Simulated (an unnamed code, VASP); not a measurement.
Two plane-wave programs on Os

The input POSCAR:

```
Os
1.0
    2.7157497827      0.0000000000      0.0000000000
   -1.3578748913      2.3519083021      0.0000000000
    0.0000000000      0.0000000000      4.2907078513
Os
2
Direct
    0.6666666667      0.3333333333      0.7500000000
    0.3333333333      0.6666666667      0.2500000000
```

The input INCAR.step1:

```
PREC     = Accurate       # precision mode
ENCUT    = 520            # plane-wave cutoff, eV
ISMEAR   = -1             # smearing method
SIGMA    = 0.05           # smearing width, eV
LREAL    = False          # projectors in reciprocal space
LASPH    = True           # aspherical terms in the spheres
NELM     = 100            # most SCF steps
NBANDS   = 15             # bands
GGA      = PE             # functional
ALGO     = Normal         # electronic algorithm
EDIFF    = 1E-4           # SCF threshold, eV
LWAVE    = True           # write WAVECAR
LCHARG   = False          # write CHGCAR
```

INCAR.step2

```
PREC     = Accurate       # precision mode
ENCUT    = 520            # plane-wave cutoff, eV
EDIFF    = 1E-6           # SCF threshold, eV
ISMEAR   = -1             # smearing method
SIGMA    = 0.05           # smearing width, eV
LREAL    = False          # projectors in reciprocal space
LASPH    = True           # aspherical terms in the spheres
NELM     = 100            # most SCF steps
ALGO     = Normal         # electronic algorithm
ISIF     = 2              # what is computed and relaxed
LWAVE    = False          # write WAVECAR
LCHARG   = False          # write CHGCAR
METAGGA  = R2SCAN         # meta-GGA
LMIXTAU  = True         
NBANDS   = 15             # bands
ISTART   = 1
```

The input KPOINTS:

```
Automatic mesh
0
Gamma
  11 11 6
```

Contents of input.yaml:

```yaml
crystal:
  lattice:
    - [2.7157497827, 0.0, 0.0]
    - [-1.3578748913, 2.3519083021, 0.0]
    - [0.0, 0.0, 4.2907078513]
  atoms:
    - { symbol: Os, position: [0.6666666667, 0.3333333333, 0.75] }
    - { symbol: Os, position: [0.3333333333, 0.6666666667, 0.25] }
hamiltonian:
  xc: r2scan
  pseudopotentials: { kind: paw }
kpoints:
  mp_grid: { grid: [11, 11, 6] }
scf:
  occupations: { method: fermi_dirac, width: 0.05 }
output:
  forces: true
  stress: true
  eigenvalues: true
```

Alike in both runs: task single point; functional r2SCAN; k mesh 11 × 11 × 6; occupations fermi-dirac, width 0.05 eV; no spin polarisation.

|  | VASP | unnamed code |
| --- | --- | --- |
| version | VASP 6.6.1 | unnamed code |
| potentials or method | VASP PAW PBE potentials, release 64 (Os) | unnamed-code PAW |
| plane-wave cutoff (eV) | 520 | 500 |
| valence electrons in the cell | 16 | 32 |

|  | VASP | unnamed code | unnamed code less VASP |
| --- | --- | --- | --- |
| gap on the k mesh at the Fermi level (eV) | none | none | - |
| pressure (GPa) | 11.6 | 10.2 | -1.33 |

VASP's potentials were made for PBE, not for r2SCAN. A gap of «none» marks a metal or a gap that the smearing closes. VASP's potentials hold 16 valence electrons a cell and the unnamed code's 32, so a difference there can come from the potentials and not from the codes.

Spin-orbit coupling is off throughout.

How long it took:

- unnamed code: 1.6 s of wall time on 2 threads of an AMD EPYC 7B13 (Zen 3), started by `dft run input.yaml --threads 2 --pin off --max-ram 5120MiB --backend cpu --events-out ev --progress --plain --runs-dir out`.

Each time is that of a single run on a host shared with other jobs, which can slow it. A time includes anything else that the run computed. The unnamed code was a development build. These times show the scale of the cost.
